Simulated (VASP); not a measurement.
# SiGe (C2) in VASP: single point with PBE

Aim: the single point of SiGe with PBE.

Program: VASP 6.6.1. These are calculated values, not measurements. Logs are shortened: lines on timing, memory, paths and dates and some standing lists are left out, and cuts for length are marked.

## (1) The cell of the first run

Symmetry: C2, No. 5, monoclinic system. Conventional cell: a = 6.688 Å, b = 6.701 Å, c = 3.836 Å, α = 90.00°, β = 90.91°, γ = 90.00°. Within 3.2 Å of Si (site symmetry 1) lie 1 Si at 2.41 Å and 3 Ge at 2.42 to 2.49 Å. Within 3.2 Å of Ge (site symmetry 1) lie 3 Si at 2.42 to 2.49 Å and 1 Ge at 2.57 Å.

The cell was generated, and may not be a known phase.

## (2) Single point, PBE

Contents of INCAR:

```
PREC = Accurate
ENCUT = 520
EDIFF = 1E-6
ISMEAR = 0
SIGMA = 0.1
LREAL = F
LASPH = T
NELM = 100
ALGO = Normal
ISIF = 2
LWAVE = F
LCHARG = T
GGA = PE
LELF = T
LVHAR = T
NBANDS = 26
```

Contents of KPOINTS:

```
Automatic mesh
0
Gamma
  10 10 12
```

Contents of POSCAR:

```
SiGe
1.0
    3.3439391964     -3.3503606384     -0.0042682524
    3.3439391964      3.3503606384     -0.0042682524
   -0.0563053936      0.0000000000      3.8351733509
Si Ge
2 2
Direct
    0.1415609182      0.1924952478      0.1229153205
    0.8075047522      0.8584390818      0.8770846795
    0.4934397193      0.8591034738      0.3720599086
    0.1408965262      0.5065602807      0.6279400914
```

Potentials or basis: VASP PAW PBE potentials, release 64 (Si, Ge_d).

Command:

```console
cat potpaw_PBE.64/Si/POTCAR potpaw_PBE.64/Ge_d/POTCAR > POTCAR
mpirun -np 1 vasp_std > vasp.out
```

OUTCAR:

```text
PREC = Accurate
   ENCUT = 520
   EDIFF = 1E-6
   ISMEAR = 0
   LREAL = F
   LASPH = T
   NELM = 100
   ISIF = 2
   GGA = PE

 ion  position               nearest neighbor table
   1  0.142  0.192  0.123-   2 2.41   4 2.42   4 2.43   3 2.49
   2  0.808  0.858  0.877-   1 2.41   3 2.42   3 2.43   4 2.49
   3  0.493  0.859  0.372-   2 2.42   2 2.43   1 2.49   4 2.57
   4  0.141  0.507  0.628-   1 2.42   1 2.43   2 2.49   3 2.57

  LATTYP: Found a base centered monoclinic cell.
 ALAT       =     6.6878838409
 B/A-ratio  =     1.0019195064
 C/A-ratio  =     0.5735127491
 COS(beta)  =    -0.0159559984

  Lattice vectors:

 A1 = (   3.3439391964,  -3.3503606384,  -0.0042682524)
 A2 = (   3.3439391964,   3.3503606384,  -0.0042682524)
 A3 = (  -0.0563053936,   0.0000000000,   3.8351733509)

Analysis of symmetry for initial positions (statically):
=====================================================================
 Subroutine PRICEL returns:
 Original cell was already a primitive cell.

 Routine SETGRP: Setting up the symmetry group for a
 base centered monoclinic supercell.

 Subroutine GETGRP returns: Found  2 space group operations
 (whereof  2 operations were pure point group operations)
 out of a pool of  4 trial point group operations.

The static configuration has the point symmetry C_2 .

Analysis of symmetry for dynamics (positions and initial velocities):
=====================================================================
 Subroutine PRICEL returns:
 Original cell was already a primitive cell.

 Routine SETGRP: Setting up the symmetry group for a
 base centered monoclinic supercell.

 Subroutine GETGRP returns: Found  2 space group operations
 (whereof  2 operations were pure point group operations)
 out of a pool of  4 trial point group operations.

The dynamic configuration has the point symmetry C_2 .

 Subroutine INISYM returns: Found  2 space group operations
 (whereof  2 operations are pure point group operations),
 and found     1 'primitive' translations

----------------------------------------------------------------------------------------

                                     Primitive cell

  volume of cell :      85.9324

  direct lattice vectors                    reciprocal lattice vectors
[... 81 lines left out ...]
 SYSTEM =  unknown system
   PREC   = accura    normal or accurate (medium, high low for compatibility)
   ISTART =      0    job   : 0-new  1-cont  2-samecut
   ICHARG =      2    charge: 1-file 2-atom 10-const
   ISPIN  =      1    spin polarized calculation?
   LNONCOLLINEAR =      F non collinear calculations
   LSORBIT =      F    spin-orbit coupling
   LASPH  =      T    aspherical Exc in radial PAW
   ENCUT  =  520.0 eV  38.22 Ry    6.18 a.u.   8.80  8.80  7.13*2*pi/ulx,y,z
   NELM   =    100;   NELMIN=  2; NELMDL= -5     # of ELM steps
   EDIFF  = 0.1E-05   stopping-criterion for ELM
   LREAL  =      F    real-space projection
[... 7 lines left out ...]
   TEBEG  =    0.0;   TEEND  =   0.0 temperature during run
   PSTRESS=    0.0 pullay stress
   NELECT =      36.0000    total number of electrons
   NUPDOWN=      -1.0000    fix difference up-down
   EMIN   =  10.00;   EMAX   =-10.00  energy-range for DOS
   EFERMI =   0.00;   METHOD = LEGACY
   ISMEAR =     0;   SIGMA  =   0.10  broadening in eV -4-tet -1-fermi 0-gaus
   EFERMI_NEDOS =   21; number of points for ismear=-14 and -15
   IALGO  =     38    algorithm
   IMIX   =      4    mixing-type and parameters
     AMIX     =   0.40;   BMIX     =  1.00
     AMIX_MAG =   1.60;   BMIX_MAG =  1.00
  volume/ion in A,a.u.               =      21.48       144.98
  Fermi-wavevector in a.u.,A,eV,Ry     =   1.224964  2.314847 20.416050  1.500537
  Thomas-Fermi vector in A             =   2.360020
   LORBIT       =      0    0 simple, 1 ext, 2 COOP (PROOUT), +10 PAW based schemes
   GGA     = PE    functional components
   LHFCALC =     F    Hartree Fock is set to
   AEXX    =    0.0000 exact exchange contribution
   IVDW    =     0    specifies the selected vdW correction
   LEPSILON=     F    determine dielectric tensor
   LRPA    =     F    only Hartree local field effects (RPA)
 non-spin polarized calculation
 Gauss-broadening in eV      SIGMA  =   0.10
  energy-cutoff  :      520.00
  volume of cell :       85.93
 maximum number of plane-waves:      2334
   NGX = 17   NGY = 17   NGZ = 15

 number of electron      35.9999993 magnetization

 Free energy of the ion-electron system (eV)
  ---------------------------------------------------
  ext. energy  EPLUGINS =         0.00000000
  ---------------------------------------------------
  free energy    TOTEN  =       -18.73716745 eV

  energy without entropy =      -18.73579751  energy(sigma->0) =      -18.73648248

 E-fermi :   5.4149     XC(G=0):  -9.7502

 val. band max:        5.4026309684   @ k =   0.5000  -0.0000   0.4167
 cond. band min:       5.4694222620   @ k =   0.0000   0.0000   0.4167
 fundamental gap:      0.0667912936
 Fermi energy:         5.4149187711

 k-point     1 :       0.0000    0.0000    0.0000
  band No.  band energies     occupation
      1     -19.2589      2.00000
      2     -19.2017      2.00000
      3     -19.1934      2.00000
      4     -19.1648      2.00000
      5     -19.1643      2.00000
      6     -19.1522      2.00000
[... 685 lines left out ...]
     25      10.7423      0.00000
     26      12.1670      0.00000

 [... further k-points ...]

------------------------ aborting loop because EDIFF is reached ----------------------------------------

  FORCE on cell =-STRESS in cart. coord.  units (eV):
  Direction    XX          YY          ZZ          XY          YZ          ZX
  --------------------------------------------------------------------------------------
  -------------------------------------------------------------------------------------
  Total       -0.0384338     -0.0524830     -0.0605130      0.0000000      0.0000000      0.0168578
  in kB       -0.7165847     -0.9785268     -1.1282420      0.0000000      0.0000000      0.3143071
  external PRESSURE =      -0.9411178 kB  Pullay stress =       0.0000000 kB

 VOLUME and BASIS-vectors are now :
 -----------------------------------------------------------------------------
  energy-cutoff  :      520.00
  volume of cell :       85.93
      direct lattice vectors                 reciprocal lattice vectors
     3.343939196 -3.350360638 -0.004268252     0.149527052 -0.149237665  0.002195254
     3.343939196  3.350360638 -0.004268252     0.149527052  0.149237665  0.002195254
    -0.056305394  0.000000000  3.835173351     0.000332824  0.000000000  0.260749293

 POSITION                                       TOTAL-FORCE (eV/Angst)
 -----------------------------------------------------------------------------------
      1.11014      0.17065      0.46998        -0.001022      0.000195      0.001173
      5.52143      0.17065      3.35666         0.001022      0.000195     -0.001173
      4.50187      1.22511      1.42114         0.001043     -0.000195     -0.001331
      2.12970      1.22511      2.40550        -0.001043     -0.000195      0.001331
 -----------------------------------------------------------------------------------
    total drift:                                0.000000      0.000774      0.000000

  FREE ENERGIE OF THE ION-ELECTRON SYSTEM (eV)
  ---------------------------------------------------
  free  energy   TOTEN  =       -18.7371674519 eV

  energy  without entropy=      -18.7357975084  energy(sigma->0) =      -18.73648248
```

Run time: 4 min. Hardware: 1 thread of Intel Xeon 6975P-C (Granite Rapids), shared host; peak memory 0.66 GiB.

What came out:

| Item | Value |
| --- | --- |
| Free energy | -18.7372 eV |
| Pressure | -0.1 GPa |
| Band gap on the k mesh | zero (bands 18 and 19 overlap by 0.52 eV) |

Caveat: semilocal functionals underestimate gaps, and a narrow one can read as zero.

The gap in the log of VASP goes by the Fermi energy; the results here count the filled bands.